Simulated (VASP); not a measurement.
Write the native input for VASP 6.6.1 that does the following.

```
Task                   : single point
Functional             : PBE
Potentials or basis    : VASP PAW PBE potentials, release 64 (C, O, H)
Cutoff                 : 520 eV
k mesh                 : 2 × 2 × 1
Occupations            : gaussian, width 0.02 eV
Spin                   : collinear spin, ferromagnetic start
Starting moments       : [0.0, 0.0, 0.0, 0.0, 0.0, 0.0, 0.0, 0.0, 0.0, 0.0, 0.0, 0.0, 0.0, 0.0, 0.0, 0.0, 0.0, 0.0, 1.0, 0.0] μB
Dipole correction      : no
Further INCAR settings : LREAL = Auto; ALGO = Normal; EDIFF = 1e-06; NBANDS = 60
```

The structure of HC18O lies in POSCAR:

```
HC18O
1.0
    7.3980000000      0.0000000000      0.0000000000
   -3.6990000000      6.4068560000      0.0000000000
    0.0000000000      0.0000000000     11.0000000000
C O H
18 1 1
Direct
   -0.0160173082     -0.0075585168      0.0862837948
    0.2068401498      0.1028717783      0.0848422677
   -0.0160106429      0.3248386705      0.0862733581
    0.2068515370      0.4372746557      0.0848208116
   -0.0184936708      0.6574026418      0.0920869819
    0.2060075988      0.7696504974      0.1301372402
    0.3185759999     -0.0056138183      0.0927211240
    0.5388576651      0.1028469256      0.0844736238
    0.3176790490      0.3254889322      0.0798592320
    0.5398412626      0.4365637753      0.0790038138
    0.3185867336      0.6574934465      0.0926925830
    0.5388574344      0.7692943929      0.0844574480
    0.6515481901     -0.0075838510      0.0860222437
    0.8732297301      0.1032644569      0.0855953215
    0.6508140282      0.3255861532      0.0794845686
    0.8735840454      0.4374933925      0.0843978790
    0.6508146131      0.6585202541      0.0794791431
    0.8735805963      0.7693853072      0.0844002613
    0.1923871925      0.7627210741      0.2664175946
    0.3350222961      0.8359840320      0.2974600092
```

These files were run (other wordings do the same):

INCAR

```
PREC     = Accurate       # precision mode
ENCUT    = 520            # plane-wave cutoff, eV
EDIFF    = 1E-6           # SCF threshold, eV
ISMEAR   = 0              # smearing method
SIGMA    = 0.02           # smearing width, eV
LREAL    = Auto         
LASPH    = T              # aspherical terms in the spheres
NELM     = 150            # most SCF steps
ALGO     = Normal         # electronic algorithm
ISIF     = 2              # what is computed and relaxed
LWAVE    = F              # write WAVECAR
LCHARG   = F              # write CHGCAR
ISPIN    = 2              # spin polarisation
MAGMOM   = 0 0 0 0 0 0 0 0 0 0 0 0 0 0 0 0 0 0 1 0 # initial moments
LORBIT   = 11             # projections on sites
GGA      = PE             # functional
NBANDS   = 60             # bands
```

KPOINTS

```
Automatic mesh
0
Gamma
  2 2 1
```

Potentials or basis: VASP PAW PBE potentials, release 64 (C, O, H).

The run is started by

```bash
$ cat potpaw_PBE.64/C/POTCAR potpaw_PBE.64/O/POTCAR potpaw_PBE.64/H/POTCAR > POTCAR
$ mpirun -np 1 vasp_std > vasp.out
```

Results of the run:

* Largest force: 0.088 eV/Å
* Net moment: 0.00 μB per cell
* Valence electrons inside the program's atomic spheres: C 2.65, 2.64, 2.63, 2.51, 2.66 (each value once); O 5.10; H 0.74

Caveat: the k points lie up to 0.49 Å⁻¹ apart; there is no dipole correction, which matters where the two faces differ.

Run time: 9.8 min on 1 thread of Intel(R) Xeon(R) Platinum 8259CL CPU @ 2.50GHz (Skylake/Cascade Lake), on a shared host, peak memory 0.81 GiB.
